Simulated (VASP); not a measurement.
Crystal: Sr5AlO2.

```
CELL_PARAMETERS angstrom
3.47000 0.00000 0.00000
0.00000 3.47000 0.00000
0.00000 0.00000 14.70000
ATOMIC_POSITIONS crystal
Sr 0.50000 0.50000 0.16670
Sr 0.50000 0.50000 0.83330
Sr 0.50000 0.50000 0.50000
Sr 0.00000 0.00000 0.66670
Sr 0.00000 0.00000 0.33330
Al 0.00000 0.00000 0.00000
O 0.50000 0.50000 0.33330
O 0.50000 0.50000 0.66670
```

| Property | Result |
| --- | --- |
| Program | VASP 6.6.1 |
| Task | relaxation of cell and atoms |
| Functional | PBE |
| Potentials or basis | VASP PAW PBE potentials, release 64 (Sr_sv, Al, O_h) |
| Cutoff | 1340 eV |
| k mesh | 5 × 5 × 1 |
| Occupations | gaussian, width 0.2 eV |
| Spin | no spin polarisation |

At the start: pressure 12.8 GPa; volume 22.13 Å³/atom.

Question: Where does the relaxation end?

Answer: Over 13 steps the energy falls by 274.2 meV/atom and the volume is 27.36 Å³/atom (+23.6 %); space group P4/mmm (No. 123, to 0.1 Å) before and after.

The path:
```
step  energy change (eV)  largest force (eV/Å)  pressure (GPa)  volume (Å³)
   1              0.0000                1.7380           12.77       177.00
   2             -1.7664                0.6598           -0.51       226.09
   3             -1.7664                0.6624           -0.47       225.90
   4             -1.8533                0.5898           -0.32       224.45
   5             -1.9949                0.4140            0.38       219.73
   6             -1.9972                0.4562            0.67       218.57
   7             -2.0612                0.3107           -0.17       222.39
   8             -2.0668                0.4570           -1.28       228.20
   9             -2.0770                0.3966           -0.84       225.66
  10             -2.1370                0.3801           -0.26       220.57
  11             -2.1598                0.3623            0.44       215.33
  12             -2.1893                0.1584            0.02       217.54
  13             -2.1935                0.0571           -0.23       218.84
```

Final structure:
```
Sr Al O
1.0
     3.88816    0.00000    0.00000
     0.00000    3.88816    0.00000
     0.00000    0.00000   14.47577
Sr Al O
5 1 2
Direct
  0.50000 0.50000 0.13314
  0.50000 0.50000 0.86686
  0.50000 0.50000 0.50000
  0.00000 0.00000 0.67964
  0.00000 0.00000 0.32036
  0.00000 0.00000 0.00000
  0.50000 0.50000 0.31981
  0.50000 0.50000 0.68019
```

Caveat: the k points lie up to 0.43 Å⁻¹ apart in the final cell, too coarse for converged energies and pressures of a metal; the volume moved by over 15 % at a fixed basis, so the end points are rough; the relaxation stopped at a loose force limit of 0.08 eV/Å, so its end isn't a converged minimum.

The PBE cell relaxation behind this (8 atoms in its input) took 39 min of wall time on one MPI rank of Intel Xeon Platinum 8559C (Emerald Rapids). Command: `mpirun -np 1 vasp_std > vasp.out`. The host was shared with other jobs.
